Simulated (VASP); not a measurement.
# PPb16 in VASP: single point with PBE

Aim: the single point of PPb16 with PBE.

Program: VASP 6.6.1. These are calculated values, not measurements. Logs are shortened: lines on timing, memory, paths and dates and some standing lists are left out, and cuts for length are marked.

**1. The cell of the first run**

The cell holds a slab with vacuum, 17 atoms: a = 9.900 Å, b = 7.000 Å, c = 17.250 Å, α = 90.00°, β = 90.00°, γ = 90.00°.

**2. Single point, PBE**

INCAR reads:

```
  PREC = Accurate
  ENCUT = 400
  EDIFF = 1E-6
  ISMEAR = -1
  SIGMA = 0.05
  LREAL = False
  LASPH = True
  NELM = 120
  ALGO = Normal
  ISIF = 2
  LWAVE = False
  LCHARG = False
  GGA = PE
  NBANDS = 128
  GGA_COMPAT = False
  NELMDL = -8
```

KPOINTS reads:

```
regular mesh
0
Gamma
  2 3 1
```

POSCAR reads:

```
PPb16
1.0
    9.9000000000      0.0000000000      0.0000000000
    0.0000000000      7.0003570000      0.0000000000
    0.0000000000      0.0000000000     17.2502680000
Pb P
16 1
Direct
    0.2500000000      0.2499999643      0.0579701139
    0.7500000000      0.2499999643      0.0579701139
    0.2500000000      0.7500000357      0.0579701139
    0.7500000000      0.7500000357      0.0579701139
    0.0104876768      0.0047054743      0.1485254606
    0.4897542424      0.0045151983      0.1488997156
   -0.0018819192      0.5071295650      0.1436893618
    0.5022466667      0.5067688691      0.1442566573
    0.2500835354      0.2672235145      0.2660524463
    0.7500737374      0.2427237639      0.2497590762
    0.2507871717      0.7597071121      0.2702844385
    0.7508377778      0.7546856539      0.2460566410
    0.0022375758     -0.0031605531      0.3586346021
    0.5024649495     -0.0100332026      0.3584234749
   -0.0149622222      0.5030616296      0.3386417533
    0.5154175758      0.4983187286      0.3395743765
    0.2535483838      0.0814805588      0.4107064308
```

Potentials or basis: VASP PAW PBE potentials, release 64 (Pb_d, P).

Launch:

```bash
cat potpaw_PBE.64/Pb_d/POTCAR potpaw_PBE.64/P/POTCAR > POTCAR
mpirun -np 1 vasp_std > vasp.out
```

OUTCAR:

```text
PREC = Accurate
   ENCUT = 400
   EDIFF = 1E-6
   ISMEAR = -1
   LREAL = False
   LASPH = True
   NELM = 120
   ISIF = 2
   GGA = PE
   NELMDL = -8

 ion  position               nearest neighbor table
   1  0.250  0.250  0.058-   5 3.32   6 3.32   7 3.41   8 3.42   3 3.50   3 3.50   9 3.59
   2  0.750  0.250  0.058-  10 3.31   7 3.39   8 3.39   5 3.47   6 3.47   4 3.50   4 3.50
   3  0.250  0.750  0.058-   5 3.35   6 3.36   7 3.36   8 3.37   1 3.50   1 3.50  11 3.66
   4  0.750  0.750  0.058-  12 3.24   7 3.33   8 3.34   2 3.50   2 3.50   5 3.50   6 3.50
   5  0.010  0.005  0.149-   1 3.32   3 3.35   2 3.47   7 3.49   4 3.50   7 3.52  10 3.53  12 3.54
                            11 3.61   9 3.62  13 3.63
   6  0.490  0.005  0.149-   1 3.32   3 3.36   2 3.47   8 3.49   4 3.50   8 3.52  10 3.53  12 3.54
                            11 3.59  14 3.62   9 3.62
   7  0.998  0.507  0.144-   4 3.33   3 3.36  15 3.37   2 3.39   1 3.41  12 3.48   5 3.49   5 3.52
                            10 3.58   9 3.67  11 3.76
   8  0.502  0.507  0.144-   4 3.34   3 3.37  16 3.37   2 3.39   1 3.42  12 3.49   6 3.49   6 3.52
                            10 3.57   9 3.67  11 3.75
   9  0.250  0.267  0.266-  17 2.81  16 3.34  15 3.34  11 3.45  13 3.49  14 3.54  11 3.55   1 3.59
                             6 3.62   5 3.62   8 3.67   7 3.67
  10  0.750  0.243  0.250-   2 3.31  16 3.32  15 3.33  12 3.42   6 3.53   5 3.53  14 3.56  13 3.57
                             8 3.57   7 3.58  12 3.58
  11  0.251  0.760  0.270-  17 3.31  14 3.33  13 3.34  15 3.40  16 3.41   9 3.45   9 3.55   6 3.59
                             5 3.61   3 3.66   8 3.75   7 3.76
  12  0.751  0.755  0.246-   4 3.24  15 3.32  16 3.35  10 3.42   7 3.48   8 3.49   5 3.54  14 3.54
                             6 3.54  13 3.58  10 3.58
  13  0.002  0.997  0.359-  17 2.71  11 3.34  15 3.48   9 3.49  15 3.56  10 3.57  12 3.58   5 3.63

  14  0.502  0.990  0.358-  17 2.70  11 3.33  16 3.46  12 3.54   9 3.54  10 3.56  16 3.58   6 3.62

  15  0.985  0.503  0.339-  12 3.32  10 3.33   9 3.34   7 3.37  11 3.40  13 3.48  13 3.56
  16  0.515  0.498  0.340-  10 3.32   9 3.34  12 3.35   8 3.37  11 3.41  14 3.46  14 3.58
  17  0.254  0.081  0.411-  14 2.70  13 2.71   9 2.81  11 3.31

  LATTYP: Found a simple orthorhombic cell.
 ALAT       =     7.0003570000
 B/A-ratio  =     1.4142135894
 C/A-ratio  =     2.4641983259

  Lattice vectors:

 A1 = (   0.0000000000,  -7.0003570000,   0.0000000000)
 A2 = (   9.9000000000,   0.0000000000,   0.0000000000)
 A3 = (   0.0000000000,   0.0000000000,  17.2502680000)

Analysis of symmetry for initial positions (statically):
=====================================================================
 Subroutine PRICEL returns:
 Original cell was already a primitive cell.

 Routine SETGRP: Setting up the symmetry group for a
 simple orthorhombic supercell.

 Subroutine GETGRP returns: Found  1 space group operations
 (whereof  1 operations were pure point group operations)
 out of a pool of  8 trial point group operations.

The static configuration has the point symmetry C_1 .

Analysis of symmetry for dynamics (positions and initial velocities):
=====================================================================
 Subroutine PRICEL returns:
 Original cell was already a primitive cell.

 Routine SETGRP: Setting up the symmetry group for a
 simple orthorhombic supercell.

 Subroutine GETGRP returns: Found  1 space group operations
 (whereof  1 operations were pure point group operations)
 out of a pool of  8 trial point group operations.

The dynamic configuration has the point symmetry C_1 .

 Subroutine INISYM returns: Found  1 space group operations
 (whereof  1 operations are pure point group operations),
 and found     1 'primitive' translations

----------------------------------------------------------------------------------------

                                     Primitive cell

  volume of cell :    1195.5045

  direct lattice vectors                    reciprocal lattice vectors
     9.900000000  0.000000000  0.000000000     0.101010101  0.000000000  0.000000000
     0.000000000  7.000357000  0.000000000     0.000000000  0.142849858  0.000000000
     0.000000000  0.000000000 17.250268000     0.000000000  0.000000000  0.057970114

  length of vectors
     9.900000000  7.000357000 17.250268000     0.101010101  0.142849858  0.057970114

  position of ions in fractional coordinates (direct lattice)
     0.250000000  0.249999964  0.057970114
     0.750000000  0.249999964  0.057970114
     0.250000000  0.750000036  0.057970114
     0.750000000  0.750000036  0.057970114
     0.010487677  0.004705474  0.148525461
     0.489754242  0.004515198  0.148899716
[... 9 lines left out ...]
     0.515417576  0.498318729  0.339574377
     0.253548384  0.081480559  0.410706431

  ion indices of the primitive-cell ions
   primitive index   ion index
                 1           1
                 2           2
                 3           3
                 4           4
                 5           5
                 6           6
[... 9 lines left out ...]
                16          16
                17          17

----------------------------------------------------------------------------------------

 KPOINTS: regular mesh

Automatic generation of k-mesh.
 Grid dimensions read from file:
 generate k-points for:    2    3    1

 Generating k-lattice:

  Cartesian coordinates                     Fractional coordinates (reciprocal lattice)
     0.050505051  0.000000000  0.000000000     0.500000000  0.000000000  0.000000000
     0.000000000  0.047616619  0.000000000     0.000000000  0.333333333  0.000000000
     0.000000000  0.000000000  0.057970114     0.000000000  0.000000000  1.000000000

  Length of vectors
     0.050505051  0.047616619  0.057970114

  Shift w.r.t. Gamma in fractional coordinates (k-lattice)
     0.000000000  0.000000000  0.000000000

 Subroutine IBZKPT returns following result:
 ===========================================

 Found      4 irreducible k-points:

 Following reciprocal coordinates:
            Coordinates               Weight
  0.000000  0.000000  0.000000      1.000000
  0.500000  0.000000  0.000000      1.000000
  0.000000  0.333333  0.000000      2.000000
  0.500000  0.333333  0.000000      2.000000
   k-points           NKPTS =      4   k-points in BZ     NKDIM =      4   number of bands    NBANDS=    128
   number of dos      NEDOS =    301   number of ions     NIONS =     17
   total plane-waves  NPLWV = 403200
   dimension x,y,z NGX =    70 NGY =   48 NGZ =  120
   dimension x,y,z NGXF=   140 NGYF=   96 NGZF=  240
   ions per type =              16   1
   NGX,Y,Z   is equivalent  to a cutoff of  11.75, 11.40, 11.56 a.u.
   NGXF,Y,Z  is equivalent  to a cutoff of  23.51, 22.80, 23.13 a.u.
 SYSTEM =  unknown system
   PREC   = accura    normal or accurate (medium, high low for compatibility)
   ISTART =      0    job   : 0-new  1-cont  2-samecut
   ICHARG =      2    charge: 1-file 2-atom 10-const
   ISPIN  =      1    spin polarized calculation?
   LNONCOLLINEAR =      F non collinear calculations
   LSORBIT =      F    spin-orbit coupling
   LASPH  =      T    aspherical Exc in radial PAW
   ENCUT  =  400.0 eV  29.40 Ry    5.42 a.u.  16.14 11.42 28.13*2*pi/ulx,y,z
   NELM   =    120;   NELMIN=  2; NELMDL= -8     # of ELM steps
   EDIFF  = 0.1E-05   stopping-criterion for ELM
   LREAL  =      F    real-space projection
[... 7 lines left out ...]
   TEBEG  =    0.0;   TEEND  =   0.0 temperature during run
   PSTRESS=    0.0 pullay stress
   NELECT =     229.0000    total number of electrons
   NUPDOWN=      -1.0000    fix difference up-down
   EMIN   =  10.00;   EMAX   =-10.00  energy-range for DOS
   EFERMI =   0.00;   METHOD = LEGACY
   ISMEAR =    -1;   SIGMA  =   0.05  broadening in eV -4-tet -1-fermi 0-gaus
   EFERMI_NEDOS =   21; number of points for ismear=-14 and -15
   IALGO  =     38    algorithm
   IMIX   =      4    mixing-type and parameters
     AMIX     =   0.40;   BMIX     =  1.00
     AMIX_MAG =   1.60;   BMIX_MAG =  1.00
  volume/ion in A,a.u.               =      70.32       474.57
  Fermi-wavevector in a.u.,A,eV,Ry     =   0.943705  1.783344 12.117064  0.890579
  Thomas-Fermi vector in A             =   2.071438
   LORBIT       =      0    0 simple, 1 ext, 2 COOP (PROOUT), +10 PAW based schemes
   GGA     = PE    functional components
   LHFCALC =     F    Hartree Fock is set to
   AEXX    =    0.0000 exact exchange contribution
   IVDW    =     0    specifies the selected vdW correction
   LEPSILON=     F    determine dielectric tensor
   LRPA    =     F    only Hartree local field effects (RPA)
 non-spin polarized calculation
  energy-cutoff  :      400.00
  volume of cell :     1195.50
 maximum number of plane-waves:     21788
 NGX is ok and might be reduce to    70

 number of electron     229.0000011 magnetization

 Free energy of the ion-electron system (eV)
  ---------------------------------------------------
  ext. energy  EPLUGINS =         0.00000000
  ---------------------------------------------------
  free energy    TOTEN  =       -58.94556568 eV

  energy without entropy =      -58.87552226  energy(sigma->0) =      -58.91054397

 E-fermi :   0.7843     XC(G=0):  -5.1862

 val. band max:        0.7481706965   @ k =   0.5000   0.3333   0.0000
 cond. band min:       0.8178450863   @ k =   0.5000   0.0000   0.0000
 fundamental gap:      0.0696743899
 Fermi energy:         0.7842690827

 k-point     1 :       0.0000    0.0000    0.0000
  band No.  band energies     occupation
      1     -16.3594      2.00000
      2     -16.3570      2.00000
      3     -16.3498      2.00000
      4     -16.3350      2.00000
      5     -16.3236      2.00000
      6     -16.3125      2.00000
[... 118 lines left out ...]
    125       2.7681      0.00000
    126       2.8998      0.00000

 k-point     2 :       0.5000    0.0000    0.0000
  band No.  band energies     occupation
      1     -16.3520      2.00000
      2     -16.3456      2.00000
      3     -16.3318      2.00000
      4     -16.3305      2.00000
      5     -16.3267      2.00000
      6     -16.3193      2.00000
[... 118 lines left out ...]
    125       2.8160      0.00000
    126       2.9190      0.00000

 k-point     3 :       0.0000    0.3333    0.0000
  band No.  band energies     occupation
      1     -16.3390      2.00000
      2     -16.3315      2.00000
      3     -16.3160      2.00000
      4     -16.3107      2.00000
      5     -16.3055      2.00000
      6     -16.2995      2.00000
[... 118 lines left out ...]
    125       2.3559      0.00000
    126       2.5381      0.00000

 k-point     4 :       0.5000    0.3333    0.0000
  band No.  band energies     occupation
      1     -16.3260      2.00000
      2     -16.3221      2.00000
      3     -16.3198      2.00000
      4     -16.3130      2.00000
      5     -16.3088      2.00000
      6     -16.3056      2.00000
[... 118 lines left out ...]
    125       2.7551      0.00000
    126       2.9379      0.00000
 [bands above 126 left out]

------------------------ aborting loop because EDIFF is reached ----------------------------------------

  FORCE on cell =-STRESS in cart. coord.  units (eV):
  Direction    XX          YY          ZZ          XY          YZ          ZX
  --------------------------------------------------------------------------------------
  -------------------------------------------------------------------------------------
  Total        3.8488788      1.4146796      0.0531841     -0.0551423     -0.3282785     -0.0838326
  in kB        5.1581455      1.8959088      0.0712756     -0.0738999     -0.4399484     -0.1123498
  external PRESSURE =       2.3751100 kB  Pullay stress =       0.0000000 kB

 VOLUME and BASIS-vectors are now :
 -----------------------------------------------------------------------------
  energy-cutoff  :      400.00
  volume of cell :     1195.50
      direct lattice vectors                 reciprocal lattice vectors
     9.900000000  0.000000000  0.000000000     0.101010101  0.000000000  0.000000000
     0.000000000  7.000357000  0.000000000     0.000000000  0.142849858  0.000000000
     0.000000000  0.000000000 17.250268000     0.000000000  0.000000000  0.057970114

 POSITION                                       TOTAL-FORCE (eV/Angst)
 -----------------------------------------------------------------------------------
      2.47500      1.75009      1.00000         0.007402     -0.088270     -0.040124
      7.42500      1.75009      1.00000        -0.004048      0.007212      0.017315
      2.47500      5.25027      1.00000         0.006028      0.105020      0.033984
      7.42500      5.25027      1.00000        -0.002382      0.034910     -0.100395
      0.10383      0.03294      2.56210         0.012776     -0.000926      0.011024
      4.84857      0.03161      2.56856        -0.010277     -0.000376      0.006029
[... 9 lines left out ...]
      5.10263      3.48841      5.85775         0.029772      0.016808     -0.009115
      2.51013      0.57039      7.08480        -0.019727     -0.065946      0.010977
 -----------------------------------------------------------------------------------
    total drift:                               -0.001362     -0.001182     -0.000210

  FREE ENERGIE OF THE ION-ELECTRON SYSTEM (eV)
  ---------------------------------------------------
  free  energy   TOTEN  =       -58.9455656814 eV

  energy  without entropy=      -58.8755222630  energy(sigma->0) =      -58.91054397
```

Run time: 23 min. Hardware: 1 thread of Intel Xeon Platinum 8259CL at 2.50GHz (Skylake/Cascade Lake), shared host; peak memory 0.89 GiB.

What came out:

```yaml
Free_energy: -58.9456 eV
Largest_force: 0.111 eV/Å
Band_gap_on_the_k_mesh: zero (an odd number of electrons rules out a gap without spin polarisation)
```

Forces in eV/Å, atoms in the order of the input:
```
Pb   0.007 -0.088 -0.040
Pb  -0.004  0.007  0.017
Pb   0.006  0.105  0.034
Pb  -0.002  0.035 -0.100
Pb   0.013 -0.001  0.011
Pb  -0.010  0.000  0.006
Pb   0.005 -0.005  0.004
Pb  -0.001 -0.003 -0.003
Pb   0.006 -0.008  0.031
Pb   0.002 -0.004 -0.014
Pb   0.002  0.003  0.028
Pb  -0.006  0.004 -0.007
Pb  -0.017 -0.009  0.012
Pb   0.005  0.015  0.013
Pb  -0.016 -0.002  0.006
Pb   0.030  0.017 -0.009
P   -0.020 -0.066  0.011
```

Caveat: there is no dipole correction, which matters where the two faces differ; spin-orbit coupling is left out, which moves the levels of the heavy elements.

The gap in the log of VASP goes by the Fermi energy; the results here count the filled bands.